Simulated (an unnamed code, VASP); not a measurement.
B: VASP beside the unnamed code

```
B
1.0
     0.00000    2.34253    2.34253
     2.34253    0.00000    2.34253
     2.34253    2.34253    0.00000
B
3
Direct
  0.25000 0.25000 0.25000
  0.75000 0.75000 0.75000
  0.00000 0.00000 0.00000
```

Alike in both runs: task relaxation of cell and atoms; functional PBE; k mesh 6 × 6 × 6; occupations gaussian, width 0.1 eV; no spin polarisation.

```csv
,VASP,unnamed code
version,VASP 6.6.1,unnamed code
potentials or method,"VASP PAW PBE potentials, release 64 (B), cutoff 600 eV","scalar-relativistic, plane waves, PAW"
valence electrons in the cell,9,9
```

|  | VASP | unnamed code | unnamed code less VASP |
| --- | --- | --- | --- |
| gap on the k mesh at the Fermi level, each at its own relaxed structure (eV) | none | none | - |
| relaxed volume (Å³/atom) | 6.48 | 6.48 | +0.005 |
| relaxed cell length with the largest relative difference (Å) | 3.018 | 3.019 | +0.0008 |

A gap of «none» marks a metal or a gap that the smearing closes.

The k mesh is coarse, so the values compare programs but aren't converged. Noted on VASP's run: the volume moved by over 15 %.

Time and hardware:

- unnamed code: 3.1 s of wall time on 1 thread of an Intel Xeon Platinum 8259CL (Skylake/Cascade Lake), started by `dft run input.yaml --threads 1 --pin off --max-ram 2560MiB --backend cpu --events-out ev --progress --plain --runs-dir out`.

Each run was timed once on a shared host, so it is rough. The unnamed code's time covers its whole relaxation, of 6 steps. The unnamed code was a development build.
